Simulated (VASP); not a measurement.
A run of VASP 6.6.1 is set up as follows.

Contents of INCAR:

```
SYSTEM = Tl
PREC     = Accurate       ! precision mode
ENCUT    = 520            ! plane-wave cutoff, eV
EDIFF    = 1E-8           ! SCF threshold, eV
ISMEAR   = -1             ! smearing method
SIGMA    = 0.08           ! smearing width, eV
LREAL    = .FALSE.        ! projectors in reciprocal space
LASPH    = .TRUE.         ! aspherical terms in the spheres
NELM     = 60             ! most SCF steps
ALGO     = Normal         ! electronic algorithm
ISIF     = 2              ! what is computed and relaxed
LWAVE    = .FALSE.        ! write WAVECAR
LCHARG   = .FALSE.        ! write CHGCAR
GGA      = PE             ! functional
LEFG     = .TRUE.       
NBANDS   = 12             ! bands
```

Contents of KPOINTS:

```
Automatic mesh
0
G
  13 13 13
  0 0 0
```

The input POSCAR:

```
Tl
1.0
    3.2291887796      0.0000000000      0.0000000000
    0.0000000000      3.2291887796      0.0000000000
    0.0000000000      0.0000000000      3.2291887796
Tl
1
Direct
    0.0000000000      0.0000000000      0.0000000000
```

Potentials or basis: VASP PAW PBE potentials, release 64 (Tl_d).

Command:

```sh
$ cat potpaw_PBE.64/Tl_d/POTCAR > POTCAR
$ mpirun -np 1 vasp_std > vasp.out
```

Q: Estimate the pressure.

A: 0.4 GPa.

Caveat: without QUAD_EFG the Cq values of the log hold for a quadrupole moment of 1 mb, not for the nuclei.

Timing: the VASP run behind this took 15 s on one MPI rank of Intel Xeon Platinum 8175M (Skylake/Cascade Lake). The host was shared with other jobs.
